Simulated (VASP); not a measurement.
# TiB (F-43m) in VASP: a series of runs

Runs on TiB. Level: LDA. Tasks: single point, relaxation of cell and atoms.

Program: VASP 6.6.1. These are calculated values, not measurements. Logs are shortened: lines on timing, memory, paths and dates and some standing lists are left out, and cuts for length are marked.

### Step 1. The cell of the first run

It takes space group F-43m (No. 216, cubic). Conventional cell: a = 4.858 Å, b = 4.858 Å, c = 4.858 Å, α = 90.00°, β = 90.00°, γ = 90.00°. Within 2.8 Å of Ti (site symmetry -43m) lie 4 B at 2.10 Å. Within 2.8 Å of B (site symmetry -43m) lie 4 Ti at 2.10 Å.

### Step 2. Single point, LDA

Input file INCAR:

```
PREC = Accurate
ENCUT = 500
EDIFF = 1E-6
ISMEAR = 0
SIGMA = 0.1
LREAL = False
LASPH = True
NELM = 120
ALGO = Normal
ISIF = 2
LWAVE = False
LCHARG = False
NBANDS = 14
GGA_COMPAT = False
```

Input file KPOINTS:

```
regular mesh
0
Gamma
  8 8 8
```

Input file POSCAR:

```
TiB
1.0
    0.0000000000      2.4288230812      2.4288230812
    2.4288230812      0.0000000000      2.4288230812
    2.4288230812      2.4288230812      0.0000000000
Ti B
1 1
Direct
    0.7500000000      0.7500000000      0.7500000000
    0.0000000000      0.0000000000      0.0000000000
```

Potentials or basis: VASP PAW LDA potentials, release 64 (Ti_sv, B).

Run with:

```sh
$ cat potpaw_LDA.64/Ti_sv/POTCAR potpaw_LDA.64/B/POTCAR > POTCAR
$ mpirun -np 1 vasp_std > vasp.out
```

OUTCAR:

```text
PREC = Accurate
   ENCUT = 500
   EDIFF = 1E-6
   ISMEAR = 0
   LREAL = False
   LASPH = True
   NELM = 120
   ISIF = 2

 ion  position               nearest neighbor table
   1  0.750  0.750  0.750-   2 2.10   2 2.10   2 2.10   2 2.10
   2  0.000  0.000  0.000-   1 2.10   1 2.10   1 2.10   1 2.10

  LATTYP: Found a face centered cubic cell.
 ALAT       =     4.8576461624

  Lattice vectors:

 A1 = (   0.0000000000,   2.4288230812,   2.4288230812)
 A2 = (   2.4288230812,   0.0000000000,   2.4288230812)
 A3 = (   2.4288230812,   2.4288230812,   0.0000000000)

Analysis of symmetry for initial positions (statically):
=====================================================================
 Subroutine PRICEL returns:
 Original cell was already a primitive cell.

 Routine SETGRP: Setting up the symmetry group for a
 face centered cubic supercell.

 Subroutine GETGRP returns: Found 24 space group operations
 (whereof 24 operations were pure point group operations)
 out of a pool of 48 trial point group operations.

The static configuration has the point symmetry T_d .

Analysis of symmetry for dynamics (positions and initial velocities):
=====================================================================
 Subroutine PRICEL returns:
 Original cell was already a primitive cell.

 Routine SETGRP: Setting up the symmetry group for a
 face centered cubic supercell.

 Subroutine GETGRP returns: Found 24 space group operations
 (whereof 24 operations were pure point group operations)
 out of a pool of 48 trial point group operations.

The dynamic configuration has the point symmetry T_d .

 Subroutine INISYM returns: Found 24 space group operations
 (whereof 24 operations are pure point group operations),
 and found     1 'primitive' translations

----------------------------------------------------------------------------------------

                                     Primitive cell

  volume of cell :      28.6561

  direct lattice vectors                    reciprocal lattice vectors
     0.000000000  2.428823081  2.428823081    -0.205861021  0.205861021  0.205861021
     2.428823081  0.000000000  2.428823081     0.205861021 -0.205861021  0.205861021
     2.428823081  2.428823081  0.000000000     0.205861021  0.205861021 -0.205861021

  length of vectors
     3.434874542  3.434874542  3.434874542     0.356561748  0.356561748  0.356561748

  position of ions in fractional coordinates (direct lattice)
     0.750000000  0.750000000  0.750000000
     0.000000000  0.000000000  0.000000000

  ion indices of the primitive-cell ions
[... 88 lines left out ...]
   EMIN   =  10.00;   EMAX   =-10.00  energy-range for DOS
   EFERMI =   0.00;   METHOD = LEGACY
   ISMEAR =     0;   SIGMA  =   0.10  broadening in eV -4-tet -1-fermi 0-gaus
   EFERMI_NEDOS =   21; number of points for ismear=-14 and -15
   IALGO  =     38    algorithm
   IMIX   =      4    mixing-type and parameters
     AMIX     =   0.40;   BMIX     =  1.00
     AMIX_MAG =   1.60;   BMIX_MAG =  1.00
  volume/ion in A,a.u.               =      14.33        96.69
  Fermi-wavevector in a.u.,A,eV,Ry     =   1.319368  2.493245 23.684106  1.740733
  Thomas-Fermi vector in A             =   2.449271
   LORBIT       =      0    0 simple, 1 ext, 2 COOP (PROOUT), +10 PAW based schemes
   GGA     = CA    functional components
   LHFCALC =     F    Hartree Fock is set to
   AEXX    =    0.0000 exact exchange contribution
   IVDW    =     0    specifies the selected vdW correction
   LEPSILON=     F    determine dielectric tensor
   LRPA    =     F    only Hartree local field effects (RPA)
 non-spin polarized calculation
 Gauss-broadening in eV      SIGMA  =   0.10
  energy-cutoff  :      500.00
  volume of cell :       28.66
 maximum number of plane-waves:       745
 NGX is ok and might be reduce to    28

 number of electron      14.9999996 magnetization

 Free energy of the ion-electron system (eV)
  ---------------------------------------------------
  ext. energy  EPLUGINS =         0.00000000
  ---------------------------------------------------
  free energy    TOTEN  =       -14.43778843 eV

  energy without entropy =      -14.42623644  energy(sigma->0) =      -14.43201243

 E-fermi :   4.9017     XC(G=0): -10.9513

 val. band max:        4.8994589840   @ k =  -0.3750   0.2500   0.0000
 cond. band min:       4.9703937391   @ k =   0.5000   0.2500   0.0000
 fundamental gap:      0.0709347552
 Fermi energy:         4.9016931617

 k-point     1 :       0.0000    0.0000    0.0000
  band No.  band energies     occupation
      1     -50.3644      2.00000
      2     -26.9617      2.00000
      3     -26.9617      2.00000
      4     -26.9617      2.00000
      5      -2.8395      2.00000
      6       3.8793      2.00000
      7       3.8793      2.00000
      8       3.8793      2.00000
      9       7.1500      0.00000
     10       7.1500      0.00000
     11      13.6044      0.00000
     12      13.8231      0.00000
     13      13.8231      0.00000
     14      13.8231      0.00000
[... 377 lines left out ...]
      1     -50.3440      2.00000
      2     -27.1060      2.00000
      3     -27.0295      2.00000
      4     -27.0018      2.00000
      5       0.0070      2.00000
      6       2.9208      2.00000
      7       3.9654      2.00000
      8       4.8691      1.35562
      9       6.9353      0.00000
     10       7.6055      0.00000
     11       8.2690      0.00000
     12      10.5604      0.00000
     13      11.1456      0.00000
     14      15.5896      0.00000

 [... further k-points ...]

------------------------ aborting loop because EDIFF is reached ----------------------------------------

  FORCE on cell =-STRESS in cart. coord.  units (eV):
  Direction    XX          YY          ZZ          XY          YZ          ZX
  --------------------------------------------------------------------------------------
  -------------------------------------------------------------------------------------
  Total        0.0282166      0.0282166      0.0282166      0.0000000     -0.0000000      0.0000000
  in kB        1.5776015      1.5776015      1.5776015      0.0000000     -0.0000000      0.0000000
  external PRESSURE =       1.5776015 kB  Pullay stress =       0.0000000 kB

 VOLUME and BASIS-vectors are now :
 -----------------------------------------------------------------------------
  energy-cutoff  :      500.00
  volume of cell :       28.66
      direct lattice vectors                 reciprocal lattice vectors
     0.000000000  2.428823081  2.428823081    -0.205861021  0.205861021  0.205861021
     2.428823081  0.000000000  2.428823081     0.205861021 -0.205861021  0.205861021
     2.428823081  2.428823081  0.000000000     0.205861021  0.205861021 -0.205861021

 POSITION                                       TOTAL-FORCE (eV/Angst)
 -----------------------------------------------------------------------------------
      3.64323      3.64323      3.64323         0.000000      0.000000      0.000000
      0.00000      0.00000      0.00000        -0.000000     -0.000000      0.000000
 -----------------------------------------------------------------------------------
    total drift:                                0.000001      0.000001      0.000001

  FREE ENERGIE OF THE ION-ELECTRON SYSTEM (eV)
  ---------------------------------------------------
  free  energy   TOTEN  =       -14.4377884279 eV

  energy  without entropy=      -14.4262364380  energy(sigma->0) =      -14.43201243
```

OSZICAR:

```text
N       E                     dE             d eps       ncg     rms          rms(c)
DAV:   1     0.115754912303E+03    0.11575E+03   -0.76136E+03   812   0.114E+03
DAV:   2    -0.726600960414E+01   -0.12302E+03   -0.11815E+03   860   0.318E+02
DAV:   3    -0.176896997060E+02   -0.10424E+02   -0.10153E+02  1294   0.826E+01
DAV:   4    -0.182812574307E+02   -0.59156E+00   -0.59069E+00   962   0.147E+01
DAV:   5    -0.182908780819E+02   -0.96207E-02   -0.96198E-02  1102   0.197E+00    0.140E+01
DAV:   6    -0.146321458927E+02    0.36587E+01   -0.10590E+01  1174   0.439E+01    0.461E+00
DAV:   7    -0.144329964272E+02    0.19915E+00   -0.14042E+00   914   0.163E+01    0.269E+00
DAV:   8    -0.144332244874E+02   -0.22806E-03   -0.51901E-02  1016   0.300E+00    0.109E+00
DAV:   9    -0.144374068758E+02   -0.41824E-02   -0.18974E-02   934   0.176E+00    0.132E-01
DAV:  10    -0.144378053354E+02   -0.39846E-03   -0.16464E-03  1028   0.317E-01    0.886E-02
DAV:  11    -0.144378070121E+02   -0.16767E-05   -0.65487E-05  1026   0.572E-02    0.733E-02
DAV:  12    -0.144377895882E+02    0.17424E-04   -0.14482E-04   908   0.147E-01    0.240E-02
DAV:  13    -0.144377885875E+02    0.10007E-05   -0.56668E-06   922   0.293E-02    0.135E-02
DAV:  14    -0.144377884279E+02    0.15961E-06   -0.12636E-06   728   0.109E-02
   1 F= -.14437788E+02 E0= -.14432012E+02  d E =-.115520E-01
```

stdout:

```text
POSCAR found type information on POSCAR TiB
 POSCAR found :  2 types and       2 ions
 scaLAPACK will be used
 LDA part: xc-table for (Slater(with rela. corr.)+CA(PZ))
 , standard interpolation
 POSCAR, INCAR and KPOINTS ok, starting setup
 FFT: planning ... GRIDC
 FFT: planning ... GRID_SOFT
 FFT: planning ... GRID
 WAVECAR not read
 entering main loop
```

It took 16 s on 1 thread of Intel Xeon 8481C, shared host; peak memory 0.14 GiB.

Results:

```yaml
Free_energy: -14.4378 eV
Pressure: 0.2 GPa
Band_gap_on_the_k_mesh: zero (an odd number of electrons rules out a gap without spin polarisation)
```

Levels at points of the mesh, in eV from the Fermi level:
```tsv
k point	band 5	band 6	band 7	band 8	band 9	band 10	band 11	band 12
(0.00, 0.00, 0.00)	-7.74	-1.02	-1.02	-1.02	2.25	2.25	8.70	8.92
(0.50, 0.00, 0.00)	-5.30	-2.28	-0.57	-0.57	2.71	2.71	3.50	6.77
(0.50, 0.50, 0.00)	-4.42	-2.93	0.71	1.01	1.01	3.01	4.02	4.02
```

Caveat: an odd number of electrons without spin polarisation forces a metal; a magnetic or distorted state may lie lower.

### Step 3. Relaxation of cell and atoms, LDA

Input file INCAR:

```
  ALGO = Normal
  EDIFF = 1E-7
  EDIFFG = -0.005
  ENCUT = 500
  GGA = CA
  GGA_COMPAT = F
  IBRION = 2
  ISIF = 3
  ISMEAR = 0
  LASPH = T
  LCHARG = F
  LREAL = F
  LWAVE = F
  NELM = 120
  NELMIN = 4
  NSW = 100
  PREC = Accurate
  SIGMA = 0.1
```

Input file KPOINTS:

```
k-points
0
Gamma
  16 16 16
```

POSCAR is that of step 2.

Potentials or basis: VASP PAW LDA potentials, release 64 (Ti_sv, B).

Run with:

```sh
$ cat potpaw_LDA.64/Ti_sv/POTCAR potpaw_LDA.64/B/POTCAR > POTCAR
$ mpirun -np 1 vasp_std > vasp.out
```

Wall time 61 s (1 thread of Intel Xeon 8481C, shared host); peak memory 0.19 GiB.

It converged, with:

```
Free energy                           : -14.4349 eV
Relaxed volume                        : 14.35 Å³/atom
Relaxed cell                          : a = 3.436 Å, b = 3.436 Å, c = 3.436 Å, α = 60.00°, β = 60.00°, γ = 60.00°
Space group after relaxing (to 0.1 Å) : F-43m (No. 216)
Energy gained by relaxing             : 0.0 meV/atom
Ionic steps                           : 3
Pressure after relaxing               : 0.0 GPa
Band gap on the k mesh                : zero (an odd number of electrons rules out a gap without spin polarisation)
```

Final structure:
```yaml
crystal:
  lattice:
    - [0.00000, 2.42996, 2.42996]
    - [2.42996, 0.00000, 2.42996]
    - [2.42996, 2.42996, 0.00000]
  atoms:
    - { symbol: Ti, position: [0.75000, 0.75000, 0.75000] }
    - { symbol: B, position: [0.00000, 0.00000, 0.00000] }
```

Levels at points of the mesh, in eV from the Fermi level:
```tsv
k point	band 4	band 5	band 6	band 7	band 8	band 9	band 10	band 11
(0.00, 0.00, 0.00)	-31.90	-7.77	-1.05	-1.05	-1.05	2.22	2.22	8.66
(0.50, 0.00, 0.00)	-31.92	-5.33	-2.31	-0.60	-0.60	2.67	2.67	3.46
(0.50, 0.50, 0.00)	-31.96	-4.45	-2.96	0.68	0.97	0.97	2.97	3.99
```

Caveat: an odd number of electrons without spin polarisation forces a metal; a magnetic or distorted state may lie lower.

### Step 4. Relaxation of cell and atoms, LDA, target pressure 5 GPa, at which the enthalpy is minimised

This run uses another cell than the first one, of 14.38 Å³/atom.

Input file INCAR:

```
SYSTEM = TiB
PREC = Accurate
ENCUT = 500
EDIFF = 1E-7
ISMEAR = -1
SIGMA = 0.15
LREAL = .FALSE.
LASPH = .TRUE.
NELM = 120
ALGO = Normal
ISIF = 3
LWAVE = .FALSE.
LCHARG = .FALSE.
IBRION = 2
NSW = 80
EDIFFG = -0.001
PSTRESS = 50.0
GGA_COMPAT = .FALSE.
NELMIN = 4
```

Input file KPOINTS:

```
regular mesh
0
G
  16 16 16
  0 0 0
```

Input file POSCAR:

```
TiB
1.0
    0.0000000000      2.4318928482      2.4318928482
    2.4318928482      0.0000000000      2.4318928482
    2.4318928482      2.4318928482      0.0000000000
Ti B
1 1
Direct
    0.7500000000      0.7500000000      0.7500000000
    0.0000000000      0.0000000000      0.0000000000
```

Run with:

```sh
$ cat potpaw_LDA.64/Ti_sv/POTCAR potpaw_LDA.64/B/POTCAR > POTCAR
$ mpirun -np 1 vasp_std > vasp.out
```

Run time: 2.6 min. Hardware: 1 thread of Intel Xeon 8481C, shared host; peak memory 0.18 GiB.

The run converged. Its results:

* Free energy: -14.4751 eV
* Relaxed volume: 13.82 Å³/atom
* Relaxed cell: a = 3.394 Å, b = 3.394 Å, c = 3.394 Å, α = 60.00°, β = 60.00°, γ = 60.00°
* Space group after relaxing (to 0.1 Å): F-43m (No. 216)
* Energy change on relaxing (the run minimises the enthalpy): +8.8 meV/atom
* Ionic steps: 3
* Pressure after relaxing: 5.0 GPa
* Band gap on the k mesh: zero (an odd number of electrons rules out a gap without spin polarisation)

Step by step:
```csv
step,energy change (eV),largest force (eV/Å),pressure (GPa),volume (Å³)
1,0.0000,0.0000,0.14,28.76
2,0.0444,0.0000,8.24,26.99
3,0.0175,0.0000,4.99,27.64
```

Final structure:
```
Ti B
1.0
     0.00000    2.39983    2.39983
     2.39983    0.00000    2.39983
     2.39983    2.39983    0.00000
Ti B
1 1
Direct
  0.75000 0.75000 0.75000
  0.00000 0.00000 0.00000
```

Levels at points of the mesh, in eV from the Fermi level:
```tsv
k point	band 6	band 7	band 8	band 9	band 10	band 11
(0.00, 0.00, 0.00)	-1.15	-1.15	-1.15	2.26	2.26	8.91
(0.50, 0.00, 0.00)	-2.39	-0.68	-0.68	2.74	2.74	3.59
(0.50, 0.50, 0.00)	-3.11	0.64	0.99	0.99	3.06	4.10
```

Caveat: the cell is relaxed towards a set pressure, so the run minimises the enthalpy, not the energy; an odd number of electrons without spin polarisation forces a metal; a magnetic or distorted state may lie lower. LDA usually gives volumes a few per cent too small.

### Step 5. The runs side by side

```tsv
task	cell	k mesh	smearing	gap on the mesh (eV)	pressure (GPa)
single point	a = 3.435 Å, angles 60.0°, 2 atoms	8 × 8 × 8	gaussian 0.1 eV	none	0.2
relaxation of cell and atoms	relaxed from a = 3.435 Å, angles 60.0°, 2 atoms	16 × 16 × 16	gaussian 0.1 eV	none	0.0
relaxation of cell and atoms	relaxed to 5 GPa from a = 3.439 Å, angles 60.0°, 2 atoms	16 × 16 × 16	fermi-dirac 0.15 eV	none	5.0
```

Alike in all rows: level LDA; potentials or basis VASP PAW LDA potentials, release 64 (Ti_sv, B); no spin polarisation; cutoff (eV) 500.

Caveats: an odd number of electrons without spin polarisation forces a metal; a magnetic or distorted state may lie lower; the cell is relaxed towards a set pressure, so the run minimises the enthalpy, not the energy (at least some runs).

Absolute energies hang on the potentials; compare differences alone.

The gap in the log of VASP goes by the Fermi energy; the results here count the filled bands.